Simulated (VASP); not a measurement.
Wanted: the native input for a VASP 6.6.1 run.

```yaml
Task: single point
Functional: LDA
Potentials_or_basis: VASP PAW LDA potentials, release 64 (Fe, Br, I)
Cutoff: 520 eV
k_mesh: 12 × 12 × 1
Occupations: fermi-dirac, width 0.02 eV
Spin: no spin polarisation
Dipole_correction: yes
Further_INCAR_settings: ALGO = Normal; EDIFF = 1e-06; NBANDS = 18
```

The structure of FeIBr lies in POSCAR:

```
FeIBr
1.0
    3.6345203574      0.0000000000      0.0000000000
   -1.8172601787      3.1475869601      0.0000000000
    0.0000000000      0.0000000000     30.0400842064
Fe Br I
1 1 1
Direct
    0.0000000000      0.0000000000      0.2996682183
    0.3333333333      0.6666666667      0.3429079134
    0.6666666667      0.3333333333      0.2562229465
```

These files were run (other wordings do the same):

INCAR

```
ALGO     = Normal         # electronic algorithm
DIPOL    = 0.5 0.5 0.300
EDIFF    = 1E-6           # SCF threshold, eV
ENCUT    = 520            # plane-wave cutoff, eV
IDIPOL   = 3            
ISIF     = 2              # what is computed and relaxed
ISMEAR   = -1             # smearing method
LASPH    = True           # aspherical terms in the spheres
LCHARG   = False          # write CHGCAR
LDIPOL   = True         
LREAL    = False          # projectors in reciprocal space
LWAVE    = False          # write WAVECAR
NBANDS   = 18             # bands
NELM     = 100            # most SCF steps
PREC     = Accurate       # precision mode
SIGMA    = 0.02           # smearing width, eV
```

KPOINTS

```
k-points
0
Gamma
  12 12 1
```

Potentials or basis: VASP PAW LDA potentials, release 64 (Fe, Br, I).

Command:

```bash
$ cat potpaw_LDA.64/Fe/POTCAR potpaw_LDA.64/Br/POTCAR potpaw_LDA.64/I/POTCAR > POTCAR
$ mpirun -np 1 vasp_std > vasp.out
```

Results of the run:

```
Largest force          : 0.024 eV/Å
Band gap on the k mesh : 0.66 eV (least direct gap 0.72 eV)
```

Caveat: spin-orbit coupling is left out, which moves the levels of the heavy elements; the run has no spin polarisation.

Run time: 4.3 min on 1 thread of Oxide Virtual Turin-like Processor (shared host), peak memory 0.38 GiB.
